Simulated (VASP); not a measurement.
# In (Cmce) in VASP: further runs

Runs on In. Level: PBE. Tasks: single point, relaxation of cell and atoms.

All numbers are computed with VASP 6.6.1; they aren't measurements. Logs are shortened: lines on timing, memory, paths and dates and some standing lists are left out, and cuts for length are marked.

## Step 1: The cell of the first run

The structure is orthorhombic, space group Cmce (No. 64). Conventional cell: a = 5.080 Å, b = 8.609 Å, c = 5.087 Å, α = 90.00°, β = 90.00°, γ = 90.00°. Within 3.6 Å of In (site symmetry m) lie 7 In at 2.74 to 3.15 Å.

## Step 2: Single point, PBE

Input file INCAR:

```
ALGO = Normal
EDIFF = 1E-7
ENCUT = 520
GGA = PE
ISIF = 2
ISMEAR = 0
LASPH = True
LCHARG = False
LREAL = False
LWAVE = False
NBANDS = 34
NELM = 60
PREC = Accurate
SIGMA = 0.1
```

Input file KPOINTS:

```
k-points
0
Gamma
  4 4 4
```

Input file POSCAR:

```
In
1.0
    2.5398961735     -4.3046529956      0.0000000000
    2.5398961735      4.3046529956      0.0000000000
    0.0000000000      0.0000000000      5.0865493369
In
4
Direct
    0.1525000000      0.8475000000      0.0785000000
    0.6525000000      0.3475000000      0.4215000000
    0.8475000000      0.1525000000      0.9215000000
    0.3475000000      0.6525000000      0.5785000000
```

Potentials or basis: VASP PAW PBE potentials, release 64 (In_d).

On the command line:

```console
$ cat potpaw_PBE.64/In_d/POTCAR > POTCAR
$ mpirun -np 1 vasp_std > vasp.out
```

OUTCAR:

```text
EDIFF = 1E-7
   ENCUT = 520
   GGA = PE
   ISIF = 2
   ISMEAR = 0
   LASPH = True
   LREAL = False
   NELM = 60
   PREC = Accurate

 ion  position               nearest neighbor table
   1  0.153  0.847  0.078-   3 2.74   4 3.05   4 3.05   2 3.08   2 3.08   3 3.15   3 3.15
   2  0.653  0.347  0.422-   4 2.74   3 3.05   3 3.05   1 3.08   1 3.08   4 3.15   4 3.15
   3  0.847  0.153  0.922-   1 2.74   2 3.05   2 3.05   4 3.08   4 3.08   1 3.15   1 3.15
   4  0.347  0.653  0.578-   2 2.74   1 3.05   1 3.05   3 3.08   3 3.08   2 3.15   2 3.15

  LATTYP: Found a base centered orthorhombic cell.
 ALAT       =     5.0797923470
 B/A-ratio  =     1.6948145521
 C/A-ratio  =     1.0013301705

  Lattice vectors:

 A1 = (   2.5398961735,  -4.3046529956,   0.0000000000)
 A2 = (   2.5398961735,   4.3046529956,   0.0000000000)
 A3 = (   0.0000000000,   0.0000000000,   5.0865493369)

Analysis of symmetry for initial positions (statically):
=====================================================================
 Subroutine PRICEL returns:
 Original cell was already a primitive cell.

 Routine SETGRP: Setting up the symmetry group for a
 base centered orthorhombic supercell.

 Subroutine GETGRP returns: Found  8 space group operations
 (whereof  4 operations were pure point group operations)
 out of a pool of  8 trial point group operations.

The static configuration has the point symmetry C_2h.
 The point group associated with its full space group is D_2h.

Analysis of symmetry for dynamics (positions and initial velocities):
=====================================================================
 Subroutine PRICEL returns:
 Original cell was already a primitive cell.

 Routine SETGRP: Setting up the symmetry group for a
 base centered orthorhombic supercell.

 Subroutine GETGRP returns: Found  8 space group operations
 (whereof  4 operations were pure point group operations)
 out of a pool of  8 trial point group operations.

The dynamic configuration has the point symmetry C_2h.
 The point group associated with its full space group is D_2h.

 Subroutine INISYM returns: Found  8 space group operations
 (whereof  4 operations are pure point group operations),
 and found     1 'primitive' translations

----------------------------------------------------------------------------------------

                                     Primitive cell
[... 89 lines left out ...]
   ENCUT  =  520.0 eV  38.22 Ry    6.18 a.u.   9.29  9.29  9.46*2*pi/ulx,y,z
   NELM   =     60;   NELMIN=  2; NELMDL= -5     # of ELM steps
   EDIFF  = 0.1E-06   stopping-criterion for ELM
   LREAL  =      F    real-space projection
   EDIFFG = 0.1E-05   stopping-criterion for IOM
   NSW    =      0    number of steps for IOM
   IBRION =     -1    ionic relax: 0-MD 1-quasi-New 2-CG
   NFREE  =      0    steps in history (QN), initial steepest desc. (CG)
   ISIF   =      2    stress and relaxation
   ISYM   =      2    0-nonsym 1-usesym 2-fastsym
   POTIM  = 0.5000    time-step for ionic-motion
   TEBEG  =    0.0;   TEEND  =   0.0 temperature during run
   PSTRESS=    0.0 pullay stress
   NELECT =      52.0000    total number of electrons
   NUPDOWN=      -1.0000    fix difference up-down
   EMIN   =  10.00;   EMAX   =-10.00  energy-range for DOS
   EFERMI =   0.00;   METHOD = LEGACY
   ISMEAR =     0;   SIGMA  =   0.10  broadening in eV -4-tet -1-fermi 0-gaus
   EFERMI_NEDOS =   21; number of points for ismear=-14 and -15
   IALGO  =     38    algorithm
   IMIX   =      4    mixing-type and parameters
     AMIX     =   0.40;   BMIX     =  1.00
     AMIX_MAG =   1.60;   BMIX_MAG =  1.00
  volume/ion in A,a.u.               =      27.81       187.65
  Fermi-wavevector in a.u.,A,eV,Ry     =   1.270594  2.401075 21.965372  1.614409
  Thomas-Fermi vector in A             =   2.403573
   LORBIT       =      0    0 simple, 1 ext, 2 COOP (PROOUT), +10 PAW based schemes
   GGA     = PE    functional components
   LHFCALC =     F    Hartree Fock is set to
   AEXX    =    0.0000 exact exchange contribution
   IVDW    =     0    specifies the selected vdW correction
   LEPSILON=     F    determine dielectric tensor
   LRPA    =     F    only Hartree local field effects (RPA)
 non-spin polarized calculation
 Gauss-broadening in eV      SIGMA  =   0.10
  energy-cutoff  :      520.00
  volume of cell :      111.23
 maximum number of plane-waves:      3016
 NGX is ok and might be reduce to    40

 number of electron      51.9999998 magnetization

 Free energy of the ion-electron system (eV)
  ---------------------------------------------------
  ext. energy  EPLUGINS =         0.00000000
  ---------------------------------------------------
  free energy    TOTEN  =        -9.91511628 eV

  energy without entropy =       -9.90688119  energy(sigma->0) =       -9.91099874

 E-fermi :   6.7123     XC(G=0):  -9.7996

 val. band max:        6.7001873309   @ k =   0.0000   0.0000   0.5000
 cond. band min:       6.7572938281   @ k =   0.2500   0.2500   0.0000
 fundamental gap:      0.0571064972
 Fermi energy:         6.7122947173

 k-point     1 :       0.0000    0.0000    0.0000
  band No.  band energies     occupation
      1      -8.2307      2.00000
      2      -8.2032      2.00000
      3      -8.1955      2.00000
      4      -8.1795      2.00000
      5      -8.0716      2.00000
      6      -8.0110      2.00000
[... 766 lines left out ...]
     33      14.0926      0.00000
     34      14.0926      0.00000

------------------------ aborting loop because EDIFF is reached ----------------------------------------

  FORCE on cell =-STRESS in cart. coord.  units (eV):
  Direction    XX          YY          ZZ          XY          YZ          ZX
  --------------------------------------------------------------------------------------
  -------------------------------------------------------------------------------------
  Total        2.2317478      3.8733715      1.5859438      0.0000000      0.0000000      0.0000000
  in kB       32.1475831     55.7946247     22.8449913      0.0000000      0.0000000      0.0000000
  external PRESSURE =      36.9290664 kB  Pullay stress =       0.0000000 kB

 VOLUME and BASIS-vectors are now :
 -----------------------------------------------------------------------------
  energy-cutoff  :      520.00
  volume of cell :      111.23
      direct lattice vectors                 reciprocal lattice vectors
     2.539896173 -4.304652996  0.000000000     0.196858441 -0.116153381  0.000000000
     2.539896173  4.304652996  0.000000000     0.196858441  0.116153381  0.000000000
     0.000000000  0.000000000  5.086549337     0.000000000  0.000000000  0.196596933

 POSITION                                       TOTAL-FORCE (eV/Angst)
 -----------------------------------------------------------------------------------
      2.53990      2.99173      0.39929         0.000000     -0.568249      0.119792
      2.53990     -1.31292      2.14398         0.000000     -0.568249     -0.119792
      2.53990     -2.99173      4.68726         0.000000      0.568249     -0.119792
      2.53990      1.31292      2.94257         0.000000      0.568249      0.119792
 -----------------------------------------------------------------------------------
    total drift:                                0.000000      0.000000     -0.000000

  FREE ENERGIE OF THE ION-ELECTRON SYSTEM (eV)
  ---------------------------------------------------
  free  energy   TOTEN  =        -9.9151162837 eV

  energy  without entropy=       -9.9068811880  energy(sigma->0) =       -9.91099874
```

Wall time 33 s (1 thread of Intel Xeon Platinum 8559C (Emerald Rapids), shared host); peak memory 0.25 GiB.

What came out:

```yaml
Free_energy: -9.9151 eV
Pressure: 3.7 GPa
Largest_force: 0.581 eV/Å
Band_gap_on_the_k_mesh: zero (bands 26 and 27 overlap by 1.04 eV)
```

Forces on the atoms (eV/Å):
```
In   0.000 -0.568  0.120
In   0.000 -0.568 -0.120
In   0.000  0.568 -0.120
In   0.000  0.568  0.120
```

Caveat: the cell stands under pressure; spin-orbit coupling is left out, which moves the levels of the heavy elements.

## Step 3: Single point, PBE

This run uses another cell than the first one, of 30.43 Å³/atom.

Input file INCAR:

```
SYSTEM = In
PREC     = Accurate       ! precision mode
ENCUT    = 520            ! plane-wave cutoff, eV
EDIFF    = 1E-6           ! SCF threshold, eV
ISMEAR   = 0              ! smearing method
SIGMA    = 0.1            ! smearing width, eV
LREAL    = .False.        ! projectors in reciprocal space
LASPH    = .True.         ! aspherical terms in the spheres
NELM     = 80             ! most SCF steps
ALGO     = Normal         ! electronic algorithm
ISIF     = 2              ! what is computed and relaxed
LWAVE    = .False.        ! write WAVECAR
LCHARG   = .False.        ! write CHGCAR
GGA      = PE             ! functional
NBANDS   = 34             ! bands
```

Input file KPOINTS:

```
regular mesh
0
Gamma
  4 4 4
  0 0 0
```

Input file POSCAR:

```
In
1.0
    2.6290414596     -4.4342636674      0.0000000000
    2.6290414596      4.4342636674      0.0000000000
    0.0000000000      0.0000000000      5.2202166195
In
4
Direct
    0.1579251485      0.8420748515      0.0809078063
    0.6579251485      0.3420748515      0.4190921937
    0.8420748515      0.1579251485      0.9190921937
    0.3420748515      0.6579251485      0.5809078063
```

Potentials or basis: VASP PAW PBE potentials, release 64 (In_d).

On the command line:

```console
$ cat potpaw_PBE.64/In_d/POTCAR > POTCAR
$ mpirun -np 1 vasp_std > vasp.out
```

It took 32 s on 1 thread of Intel Xeon Platinum 8559C (Emerald Rapids), shared host; peak memory 0.25 GiB.

It converged, with:

```
Free energy            : -10.0794 eV
Pressure               : 0.0 GPa
Largest force          : 0.006 eV/Å
Band gap on the k mesh : zero (bands 26 and 27 overlap by 1.14 eV)
```

Forces on the atoms (eV/Å):
```
In   0.000 -0.006  0.000
In   0.000 -0.006  0.000
In   0.000  0.006  0.000
In   0.000  0.006  0.000
```

Stress tensor (GPa, compression positive):
```
 0.03  0.00  0.00
 0.00 -0.05  0.00
 0.00  0.00 -0.04
```

Levels at points of the mesh, in eV from the Fermi level:
```tsv
k point	band 24	band 25	band 26	band 27	band 28	band 29
(0.00, 0.00, 0.00)	-2.00	-1.30	-0.41	0.59	0.93	1.16
(0.50, 0.00, 0.00)	-2.99	-0.96	-0.96	0.69	0.69	3.23
(0.50, 0.50, 0.00)	-2.47	-1.69	-1.10	1.12	1.30	2.28
(0.00, 0.00, 0.50)	-0.84	0.10	0.10	0.10	0.10	1.68
(0.50, 0.00, 0.50)	-5.08	-1.12	-1.12	0.49	0.49	5.53
(0.50, 0.50, 0.50)	-4.36	-0.84	-0.84	-0.80	-0.80	5.12
```

Caveat: spin-orbit coupling is left out, which moves the levels of the heavy elements.

[end of part 1 of 2]

The gap in the log of VASP goes by the Fermi energy; the results here count the filled bands.